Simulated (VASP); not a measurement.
Runs of VASP 6.6.1 on K. The structure is that of space group Fm-3m (No. 225), or close to it. The cells are those of the table. This isn't the form of K at room conditions, which is bcc.

| task | cell | gap on the mesh (eV) | pressure (GPa) |
| --- | --- | --- | --- |
| single point | a = 3.308 Å, angles 60.0°, 1 atom | none | (a) |
| single point | a = 2.639 Å, angles 60.0°, 1 atom | none | 63.9 |
| single point | a = 2.861 Å, angles 60.0°, 1 atom | none | 41.1 |
| relaxation of cell and atoms | relaxed from a = 4.653 Å, angles 60.0°, 1 atom | none | 0.0 |
| single point | a = 4.485 Å, angles 60.0°, 1 atom | none | 0.0 |
| relaxation of cell and atoms | relaxed to 20 GPa from a = 4.653 Å, angles 60.0°, 1 atom | none | 19.9 |

Alike in all rows: level LDA; potentials or basis VASP PAW LDA potentials, release 64 (K_sv); no spin polarisation; k mesh 5 × 5 × 5; cutoff (eV) 500; smearing fermi-dirac 0.1 eV.

Estimate the missing entries.

(a) 20.1.

Caveats: some runs use coarse meshes; the cell is relaxed towards a set pressure, so the run minimises the enthalpy, not the energy (at least some runs).

A gap of «none» marks levels without a gap at the run's occupations.

Wall times: LDA single point (4 runs), 6.2 to 11 s each; LDA cell relaxation (2 runs), 19 to 79 s each. They ran on one MPI rank of AMD EPYC 7R13 (Zen 3). Launch command: `mpirun -np 1 vasp_std > vasp.out`. Each time covers all that its run computed. The hosts were shared with other jobs.
